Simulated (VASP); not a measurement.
Set up this calculation in VASP 6.6.1, as the native input.

```
Task                   : single point
Functional             : PBE
Potentials or basis    : VASP PAW PBE potentials, release 64 (Ga_d, N)
Cutoff                 : 520 eV
k mesh                 : 8 × 5 × 3
Occupations            : gaussian, width 0.05 eV
Spin                   : no spin polarisation
Dipole correction      : no
Further INCAR settings : LREAL = Auto; ALGO = Normal; EDIFF = 1e-06; NBANDS = 86
```

The structure of GaN lies in POSCAR:

```
GaN
1.0
    1.6092144556     -2.7872411973      0.0000000000
    0.0000000000      0.0000000000     -5.2430304416
    9.6552867333      5.5744823947     -1.3107576104
Ga N
8 8
Direct
    0.5000000000     -0.2074650203      0.8333333333
    1.0000000000     -0.0199650203      0.0833333333
    0.5000000000     -0.0824650203      0.3333333333
    0.0000000000     -0.1449650203      0.5833333333
    1.0000000000      0.2717016463      0.9166666667
    0.5000000000      0.4592016463      0.1666666667
    1.0000000000      0.3967016463      0.4166666667
    0.5000000000      0.3342016463      0.6666666667
    0.5000000000      0.4157983537      0.8333333333
    1.0000000000      0.6032983537      0.0833333333
    0.5000000000      0.5407983537      0.3333333333
    0.0000000000      0.4782983537      0.5833333333
    1.0000000000     -0.1050349797      0.9166666667
    0.5000000000      0.0824650203      0.1666666667
    1.0000000000      0.0199650203      0.4166666667
    0.5000000000     -0.0425349797      0.6666666667
```

The input as run:

INCAR

```
SYSTEM = GaN
ALGO     = Normal         ! electronic algorithm
EDIFF    = 1E-6           ! SCF threshold, eV
ENCUT    = 520            ! plane-wave cutoff, eV
GGA      = PE             ! functional
ISIF     = 2              ! what is computed and relaxed
ISMEAR   = 0              ! smearing method
LASPH    = .TRUE.         ! aspherical terms in the spheres
LCHARG   = .TRUE.         ! write CHGCAR
LELF     = .TRUE.         ! ELF
LREAL    = Auto         
LVHAR    = .TRUE.       
LWAVE    = .FALSE.        ! write WAVECAR
NBANDS   = 86             ! bands
NELM     = 80             ! most SCF steps
PREC     = Accurate       ! precision mode
SIGMA    = 0.05           ! smearing width, eV
```

KPOINTS

```
k-points
0
G
  8 5 3
  0 0 0
```

Potentials or basis: VASP PAW PBE potentials, release 64 (Ga_d, N).

Run with:

```sh
$ cat potpaw_PBE.64/Ga_d/POTCAR potpaw_PBE.64/N/POTCAR > POTCAR
$ mpirun -np 1 vasp_std > vasp.out
```

Results of the run:

The pressure is 3.0 GPa and the largest force is 4.154 eV/Å.

Caveat: forces of over 1 eV/Å act on the atoms, so gaps and moduli don't describe the material at rest.

Run time: 40 min on 1 thread of Intel Xeon 8259CL (shared host), peak memory 0.53 GiB.
